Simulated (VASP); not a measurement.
**ZnF2: single point with PBE**

Crystal: ZnF2.

```
Zn F
1.0
     4.70380    0.00000    0.00000
     0.00000    4.70380    0.00000
     0.00000    0.00000    3.13360
Zn F
2 4
Direct
  0.00000 0.00000 0.00000
  0.50000 0.50000 0.50000
  0.30350 0.30350 0.00000
  0.19650 0.80350 0.50000
  0.69650 0.69650 0.00000
  0.80350 0.19650 0.50000
```

| Item | Value |
| --- | --- |
| Program | VASP 6.6.1 |
| Task | single point |
| Functional | PBE |
| Potentials or basis | VASP PAW PBE potentials, release 64 (Zn, F) |
| Cutoff | 600 eV |
| k mesh | 4 × 4 × 6 |
| Occupations | gaussian, width 0.1 eV |
| Spin | no spin polarisation |
| Dipole correction | no |
| Further INCAR settings | ALGO = Normal; EDIFF = 1e-06; NBANDS = 35 |

The pressure is 6.7 GPa and the largest force is 0.054 eV/Å. The band gap on the k mesh is 3.51 eV.

Forces in eV/Å, atoms in the order of the input:
```
Zn   0.000  0.000  0.000
Zn   0.000  0.000  0.000
F   -0.038 -0.038  0.000
F    0.038 -0.038  0.000
F    0.038  0.038  0.000
F   -0.038  0.038  0.000
```

Stress tensor (GPa, compression positive):
```
6.36 0.00 0.00
0.00 6.36 0.00
0.00 0.00 7.34
```

Levels at points of the mesh, in eV from the valence-band top:
```
           k point  band 23  band 24  band 25  band 26  band 27  band 28  band 29  band 30
(0.00, 0.00, 0.00)    -1.20    -0.34    -0.34     0.00     3.51     9.36     9.66     9.66
(0.50, 0.00, 0.00)    -0.64    -0.64    -0.43    -0.43     6.12     6.12    10.58    10.58
(0.50, 0.50, 0.00)    -1.26    -1.26    -0.36    -0.36     7.04     7.04     9.20     9.20
(0.00, 0.00, 0.50)    -1.29    -1.29    -1.24    -1.24     8.28     8.28    11.95    11.95
(0.50, 0.00, 0.50)    -1.33    -1.33    -0.06    -0.06     8.79     8.79    10.37    10.37
(0.50, 0.50, 0.50)    -1.24    -1.24    -0.80    -0.80     8.11     8.11    11.51    11.51
```

Wall time 120 s on 1 thread of Intel Xeon 8259CL, on a shared host, peak memory 0.22 GiB.

Caveat: the cell stands under pressure.
